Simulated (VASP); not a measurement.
# CuW4 (Im-3m) in VASP: single point with PBE

Aim: the single point of CuW4 with PBE.

Everything below comes from runs of VASP 6.6.1. Logs are shortened: lines on timing, memory, paths and dates and some standing lists are left out, and cuts for length are marked.

## Step 1: The cell of the first run

It takes space group Im-3m (No. 229, cubic). The conventional cell has a = 5.636 Å, b = 5.636 Å, c = 5.636 Å, α = 90.00°, β = 90.00°, γ = 90.00°. Cu (site symmetry m-3m) has 8 W at 2.44 Å within 3.2 Å. Within 3.2 Å of W (site symmetry -3m) lie 2 Cu at 2.44 Å and 6 W at 2.82 Å.

The cell was generated, and may not be a known phase.

## Step 2: Single point, PBE

File INCAR:

```
SYSTEM = CuW4
  PREC = Accurate
  ENCUT = 600
  EDIFF = 1E-6
  ISMEAR = 0
  SIGMA = 0.2
  LREAL = .False.
  LASPH = .True.
  NELM = 120
  ALGO = Normal
  ISIF = 2
  LWAVE = .False.
  LCHARG = .False.
  GGA = PE
  NBANDS = 42
  GGA_COMPAT = .False.
```

File KPOINTS:

```
Automatic mesh
0
Gamma
  4 4 4
  0 0 0
```

File POSCAR:

```
CuW4
1.0
   -2.8182385694      2.8182385694      2.8182385694
    2.8182385694     -2.8182385694      2.8182385694
    2.8182385694      2.8182385694     -2.8182385694
Cu W
1 4
Direct
    0.0000000000      0.0000000000      0.0000000000
    0.5000000000      0.5000000000      0.5000000000
    0.5000000000      0.0000000000      0.0000000000
    0.0000000000      0.0000000000      0.5000000000
    0.0000000000      0.5000000000      0.0000000000
```

Potentials or basis: VASP PAW PBE potentials, release 64 (Cu, W_sv).

The run is started by

```
> cat potpaw_PBE.64/Cu/POTCAR potpaw_PBE.64/W_sv/POTCAR > POTCAR
> mpirun -np 1 vasp_std > vasp.out
```

OUTCAR:

```text
SYSTEM = CuW4
   PREC = Accurate
   ENCUT = 600
   EDIFF = 1E-6
   ISMEAR = 0
   LREAL = .False.
   LASPH = .True.
   NELM = 120
   ISIF = 2
   GGA = PE

 ion  position               nearest neighbor table
   1  0.000  0.000  0.000-   2 2.44   3 2.44   4 2.44   5 2.44   4 2.44   5 2.44   3 2.44   2 2.44

   2  0.500  0.500  0.500-   1 2.44   1 2.44   4 2.82   5 2.82   3 2.82   5 2.82   4 2.82   3 2.82

   3  0.500  0.000  0.000-   1 2.44   1 2.44   4 2.82   5 2.82   2 2.82   2 2.82   4 2.82   5 2.82

   4  0.000  0.000  0.500-   1 2.44   1 2.44   3 2.82   5 2.82   2 2.82   5 2.82   3 2.82   2 2.82

   5  0.000  0.500  0.000-   1 2.44   1 2.44   3 2.82   4 2.82   2 2.82   4 2.82   2 2.82   3 2.82

  LATTYP: Found a body centered cubic cell.
 ALAT       =     5.6364771388

  Lattice vectors:

 A1 = (  -2.8182385694,   2.8182385694,   2.8182385694)
 A2 = (   2.8182385694,  -2.8182385694,   2.8182385694)
 A3 = (   2.8182385694,   2.8182385694,  -2.8182385694)

Analysis of symmetry for initial positions (statically):
=====================================================================
 Subroutine PRICEL returns:
 Original cell was already a primitive cell.

 Routine SETGRP: Setting up the symmetry group for a
 body centered cubic supercell.

 Subroutine GETGRP returns: Found 48 space group operations
 (whereof 48 operations were pure point group operations)
 out of a pool of 48 trial point group operations.

The static configuration has the point symmetry O_h .

Analysis of symmetry for dynamics (positions and initial velocities):
=====================================================================
 Subroutine PRICEL returns:
 Original cell was already a primitive cell.

 Routine SETGRP: Setting up the symmetry group for a
 body centered cubic supercell.

 Subroutine GETGRP returns: Found 48 space group operations
 (whereof 48 operations were pure point group operations)
 out of a pool of 48 trial point group operations.

The dynamic configuration has the point symmetry O_h .

 Subroutine INISYM returns: Found 48 space group operations
 (whereof 48 operations are pure point group operations),
 and found     1 'primitive' translations

----------------------------------------------------------------------------------------

                                     Primitive cell

  volume of cell :      89.5351

  direct lattice vectors                    reciprocal lattice vectors
[... 78 lines left out ...]
   EDIFFG = 0.1E-04   stopping-criterion for IOM
   NSW    =      0    number of steps for IOM
   IBRION =     -1    ionic relax: 0-MD 1-quasi-New 2-CG
   NFREE  =      0    steps in history (QN), initial steepest desc. (CG)
   ISIF   =      2    stress and relaxation
   ISYM   =      2    0-nonsym 1-usesym 2-fastsym
   POTIM  = 0.5000    time-step for ionic-motion
   TEBEG  =    0.0;   TEEND  =   0.0 temperature during run
   PSTRESS=    0.0 pullay stress
   NELECT =      67.0000    total number of electrons
   NUPDOWN=      -1.0000    fix difference up-down
   EMIN   =  10.00;   EMAX   =-10.00  energy-range for DOS
   EFERMI =   0.00;   METHOD = LEGACY
   ISMEAR =     0;   SIGMA  =   0.20  broadening in eV -4-tet -1-fermi 0-gaus
   EFERMI_NEDOS =   21; number of points for ismear=-14 and -15
   IALGO  =     38    algorithm
   IMIX   =      4    mixing-type and parameters
     AMIX     =   0.40;   BMIX     =  1.00
     AMIX_MAG =   1.60;   BMIX_MAG =  1.00
  volume/ion in A,a.u.               =      17.91       120.84
  Fermi-wavevector in a.u.,A,eV,Ry     =   1.486285  2.808671 30.055845  2.209042
  Thomas-Fermi vector in A             =   2.599590
   LORBIT       =      0    0 simple, 1 ext, 2 COOP (PROOUT), +10 PAW based schemes
   GGA     = PE    functional components
   LHFCALC =     F    Hartree Fock is set to
   AEXX    =    0.0000 exact exchange contribution
   IVDW    =     0    specifies the selected vdW correction
   LEPSILON=     F    determine dielectric tensor
   LRPA    =     F    only Hartree local field effects (RPA)
 non-spin polarized calculation
 Gauss-broadening in eV      SIGMA  =   0.20
  energy-cutoff  :      600.00
  volume of cell :       89.54
 maximum number of plane-waves:      3043
 NGX is ok and might be reduce to    40

 number of electron      66.9999983 magnetization

 Free energy of the ion-electron system (eV)
  ---------------------------------------------------
  ext. energy  EPLUGINS =         0.00000000
  ---------------------------------------------------
  free energy    TOTEN  =       -47.91175774 eV

  energy without entropy =      -47.79195609  energy(sigma->0) =      -47.85185692

 E-fermi :   8.4943     XC(G=0): -12.3794

 val. band max:        8.4522669913   @ k =   0.2500   0.2500   0.0000
 cond. band min:       8.6354673337   @ k =   0.2500   0.2500   0.0000
 fundamental gap:      0.1832003424
 Fermi energy:         8.4942505671

 k-point     1 :       0.0000    0.0000    0.0000
  band No.  band energies     occupation
      1     -65.6811      2.00000
      2     -65.5991      2.00000
      3     -65.5991      2.00000
      4     -65.5991      2.00000
      5     -30.1615      2.00000
      6     -30.1615      2.00000
[... 349 lines left out ...]
     41      12.3169      0.00000
     42      12.3169      0.00000

------------------------ aborting loop because EDIFF is reached ----------------------------------------

  FORCE on cell =-STRESS in cart. coord.  units (eV):
  Direction    XX          YY          ZZ          XY          YZ          ZX
  --------------------------------------------------------------------------------------
  -------------------------------------------------------------------------------------
  Total       -0.2012568     -0.2012568     -0.2012568      0.0000000      0.0000000     -0.0000000
  in kB       -3.6013716     -3.6013716     -3.6013716      0.0000000      0.0000000     -0.0000000
  external PRESSURE =      -3.6013716 kB  Pullay stress =       0.0000000 kB

 VOLUME and BASIS-vectors are now :
 -----------------------------------------------------------------------------
  energy-cutoff  :      600.00
  volume of cell :       89.54
      direct lattice vectors                 reciprocal lattice vectors
    -2.818238569  2.818238569  2.818238569     0.000000000  0.177415782  0.177415782
     2.818238569 -2.818238569  2.818238569     0.177415782  0.000000000  0.177415782
     2.818238569  2.818238569 -2.818238569     0.177415782  0.177415782  0.000000000

 POSITION                                       TOTAL-FORCE (eV/Angst)
 -----------------------------------------------------------------------------------
      0.00000      0.00000      0.00000        -0.000000      0.000000     -0.000000
      1.40912      1.40912      1.40912         0.000000     -0.000000      0.000000
     -1.40912      1.40912      1.40912         0.000000     -0.000000     -0.000000
      1.40912      1.40912     -1.40912        -0.000000     -0.000000     -0.000000
      1.40912     -1.40912      1.40912         0.000000      0.000000      0.000000
 -----------------------------------------------------------------------------------
    total drift:                                0.000000     -0.000000      0.000000

  FREE ENERGIE OF THE ION-ELECTRON SYSTEM (eV)
  ---------------------------------------------------
  free  energy   TOTEN  =       -47.9117577442 eV

  energy  without entropy=      -47.7919560919  energy(sigma->0) =      -47.85185692
```

stdout:

```text
POSCAR found type information on POSCAR CuW
 POSCAR found :  2 types and       5 ions
 scaLAPACK will be used
 LDA part: xc-table for (Slater+PW92), standard interpolation
 POSCAR, INCAR and KPOINTS ok, starting setup
 FFT: planning ... GRIDC
 FFT: planning ... GRID_SOFT
 FFT: planning ... GRID
 WAVECAR not read
 entering main loop
```

Wall time 2.1 min (1 thread of Intel Xeon (Emerald Rapids), shared host); peak memory 0.24 GiB.

Results:

```
Free energy            : -47.9118 eV
Pressure               : -0.4 GPa
Band gap on the k mesh : zero (an odd number of electrons rules out a gap without spin polarisation)
```

Levels at points of the mesh, in eV from the Fermi level:
```
           k point  band 31  band 32  band 33  band 34  band 35  band 36
(0.00, 0.00, 0.00)     1.29     1.29     1.29     1.81     1.81     1.81
(0.50, 0.00, 0.00)    -1.36    -1.25    -0.43    -0.16    -0.10     0.20
(0.50, 0.50, 0.50)    -2.82    -0.47    -0.47     0.24     0.24     0.24
```

Caveat: the k points lie up to 0.39 Å⁻¹ apart, too coarse for converged energies and pressures of a metal; spin-orbit coupling is left out, which moves the levels of the heavy elements.

The gap in the log of VASP goes by the Fermi energy; the results here count the filled bands.